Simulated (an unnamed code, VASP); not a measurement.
**GaP: VASP beside the unnamed code**

```
Ga P
1.0
     3.89376    0.00000    0.00000
     0.00000    5.50661    0.00000
     0.00000    0.00000   34.99681
Ga P
6 6
Direct
  0.00000 0.90824 0.18986
  0.50000 0.33622 0.23079
  0.00000 0.84038 0.28993
  0.50000 0.33969 0.34374
  0.00000 0.84385 0.40048
  0.50000 0.34397 0.45320
  0.50000 0.11549 0.17173
  0.00000 0.58662 0.23396
  0.50000 0.09169 0.28804
  0.00000 0.58862 0.34533
  0.50000 0.09015 0.39933
  0.00000 0.62338 0.45956
```

Alike in both runs: task single point; functional PBE; k mesh 10 × 6 × 1; occupations gaussian, width 0.05 eV; no spin polarisation.

|  | VASP | unnamed code |
| --- | --- | --- |
| version | VASP 6.6.1 | unnamed code |
| potentials or method | VASP PAW PBE potentials, release 64 (Ga_d, P), cutoff 400 eV | scalar-relativistic, plane waves, PAW |
| valence electrons in the cell | 108 | 108 |

|  | VASP | unnamed code | unnamed code less VASP |
| --- | --- | --- | --- |
| gap on the k mesh at the Fermi level (eV) | 0.61 | 0.62 | +0.010 |
| least direct gap on the mesh (eV) | 0.77 | 0.78 | +0.007 |
| rms of the force components (eV/Å) | 0.476 | 0.475 | -0.0008 |

The unnamed code's warnings: xc potential rough in thin density.

How long it took:

|  | VASP | unnamed code |
| --- | --- | --- |
| wall time | not given | 23 s |
| run on | 1 core | 8 threads |
| processor | Intel Xeon 8259CL | Intel Xeon Platinum 8259CL (Skylake/Cascade Lake) |
| launch command | `mpirun -np 1 vasp_std > vasp.out` | `dft run input.yaml --threads 8 --pin off --max-ram 24576MiB --backend cpu --events-out ev --progress --plain --runs-dir out` |

Each run was timed once on a shared host, so it is rough. A time includes anything else that the run computed. The unnamed code was a development build.
